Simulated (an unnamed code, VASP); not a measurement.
CaIO2F2 in VASP and in the unnamed code

File INCAR:

```
  PREC = Accurate
  ENCUT = 600
  EDIFF = 1E-6
  ISMEAR = 0
  SIGMA = 0.0327
  LREAL = F
  LASPH = T
  NELM = 200
  ALGO = Normal
  ISIF = 2
  LWAVE = F
  LCHARG = F
  LNONCOLLINEAR = T
  MAGMOM = 0 0 0 0 0 0 0 0 0 0 0 0 0 0 0 0 0 0 0 0 0 0 0 0 0 0 0 0 0 0 0 0 0 0 0 0
  LORBIT = 11
  LSORBIT = T
  GGA_COMPAT = F
  LORBMOM = T
  GGA = PE
  NBANDS = 108
  KPAR = 4
```

File KPOINTS:

```
Automatic mesh
0
Gamma
  4 4 3
```

The input POSCAR:

```
CaIO2F2
1.0
    3.5374380000      3.7134750000      0.0000000000
    3.5374380000     -3.7134750000      0.0000000000
    0.0000000000      0.0000000000     -7.5053700000
I Ca O F
2 2 4 4
Direct
    0.5383100000      0.4616900000      0.7500000000
    0.4616900000      0.5383100000      0.2500000000
    0.0000000000      0.0000000000      0.0000000000
    0.0000000000      0.0000000000      0.5000000000
    0.6881000000      0.3119000000      0.9388000000
    0.3119000000      0.6881000000      0.4388000000
    0.3119000000      0.6881000000      0.0612000000
    0.6881000000      0.3119000000      0.5612000000
    0.2480000000      0.1736000000      0.7500000000
    0.7520000000      0.8264000000      0.2500000000
    0.1736000000      0.2480000000      0.2500000000
    0.8264000000      0.7520000000      0.7500000000
```

Input for the unnamed code:

```yaml
crystal:
  lattice:
    - [3.537438, 3.713475, 0.0]
    - [3.537438, -3.713475, 0.0]
    - [0.0, 0.0, -7.50537]
  atoms:
    - { symbol: I, position: [0.53831, 0.46169, 0.75] }
    - { symbol: I, position: [0.46169, 0.53831, 0.25] }
    - { symbol: Ca, position: [0.0, 0.0, 0.0] }
    - { symbol: Ca, position: [0.0, 0.0, 0.5] }
    - { symbol: O, position: [0.6881, 0.3119, 0.9388] }
    - { symbol: O, position: [0.3119, 0.6881, 0.4388] }
    - { symbol: O, position: [0.3119, 0.6881, 0.0612] }
    - { symbol: O, position: [0.6881, 0.3119, 0.5612] }
    - { symbol: F, position: [0.248, 0.1736, 0.75] }
    - { symbol: F, position: [0.752, 0.8264, 0.25] }
    - { symbol: F, position: [0.1736, 0.248, 0.25] }
    - { symbol: F, position: [0.8264, 0.752, 0.75] }
  symmetry: { tolerance: 0.0003 }
kpoints:
  mp_grid: { grid: [4, 4, 3], shift: [0, 0, 0] }
  band_path:
    path:
      - [0.0, 0.0, 0.0]
      - [0.5, 0.0, 0.0]
      - [0.5, 0.0, -0.5]
      - [0.0, 0.0, -0.5]
      - [0.5, -0.5, -0.5]
    npoints: 13
magnetization:
  noncollinear: true
  spin_orbit: true
scf:
  occupations: { method: gaussian, width: 0.0327 }
  lower_state_search: "off"
  max_iter: 200
hamiltonian:
  pseudopotentials: { kind: paw_fr }
  xc: pbe
basis:
  ecutwfc: 420
  fft_grid_basis: typed
output:
  forces: true
  stress: true
  eigenvalues: true
  bader: true
  populations: true
  elf: true
  write_potential: true
  volumetric_format: npy
  dos:
    e_range: [-12, 8]
    de: 0.05
    projected: { site_lists: { Ca: [Ca], F: [F], I: [I], O: [O] } }
    method: { smearing: { sigma: 0.1, scheme: gaussian } }
checkpoint:
  read: saved_state
```

Alike in both runs: task single point; functional PBE; k mesh 4 × 4 × 3; occupations gaussian, width 0.0327 eV; non-collinear spin, spin-orbit coupling.

```csv
,VASP,unnamed code
version,VASP 6.6.1,unnamed code
potentials or method,"VASP PAW PBE potentials, release 64 (I, Ca_sv, O, F)",PAW plane waves
plane-wave cutoff (eV),600,420
valence electrons in the cell,86,106
```

|  | VASP | unnamed code | unnamed code less VASP |
| --- | --- | --- | --- |
| pressure (GPa) | 12.4 | 12.8 | +0.42 |
| traceless stress, the component that is largest in VASP (GPa) | 13.81 | 14.00 | +0.187 |
| rms of the force components (eV/Å) | 1.838 | 1.876 | +0.0376 |

Atom by atom the forces differ by 0.038 eV/Å (rms over components). With one functional, cell and mesh, what is left measures potentials, basis and numerics. VASP's potentials hold 86 valence electrons a cell and the unnamed code's 106, so a difference there can come from the potentials and not from the codes.
